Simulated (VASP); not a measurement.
Set up this calculation in VASP 6.6.1, as the native input.

```
Task                   : single point
Functional             : PBE
Potentials or basis    : VASP PAW PBE potentials, release 64 (I)
Cutoff                 : 520 eV
k mesh                 : 14 × 14 × 14
Occupations            : fermi-dirac, width 0.03 eV
Spin                   : no spin polarisation
Dipole correction      : no
Further INCAR settings : ALGO = Normal; EDIFF = 1e-06; NBANDS = 10
```

The structure of I lies in POSCAR:

```
I
1.0
   -2.0353628550      2.0353628550      2.0353628550
    2.0353628550     -2.0353628550      2.0353628550
    2.0353628550      2.0353628550     -2.0353628550
I
1
Direct
    0.0000000000      0.0000000000      0.0000000000
```

The input as run:

INCAR

```
PREC     = Accurate       # precision mode
ENCUT    = 520            # plane-wave cutoff, eV
EDIFF    = 1E-6           # SCF threshold, eV
ISMEAR   = -1             # smearing method
SIGMA    = 0.03           # smearing width, eV
LREAL    = False          # projectors in reciprocal space
LASPH    = True           # aspherical terms in the spheres
NELM     = 80             # most SCF steps
ALGO     = Normal         # electronic algorithm
ISIF     = 2              # what is computed and relaxed
LWAVE    = False          # write WAVECAR
LCHARG   = True           # write CHGCAR
GGA      = PE             # functional
LELF     = True           # ELF
LVHAR    = True         
NBANDS   = 10             # bands
```

KPOINTS

```
Automatic mesh
0
Gamma
  14 14 14
```

Potentials or basis: VASP PAW PBE potentials, release 64 (I).

Launch:

```console
$ cat potpaw_PBE.64/I/POTCAR > POTCAR
$ mpirun -np 1 vasp_std > vasp.out
```

It gave:

- Pressure: 1.7 GPa
- Band gap on the k mesh: zero (an odd number of electrons rules out a gap without spin polarisation)

Caveat: spin-orbit coupling is left out, which moves the levels of the heavy elements; an odd number of electrons without spin polarisation forces a metal; a magnetic or distorted state may lie lower.

Run time: 14 s on 1 thread of Intel Xeon 8481C, with other jobs on the host, peak memory 0.18 GiB.
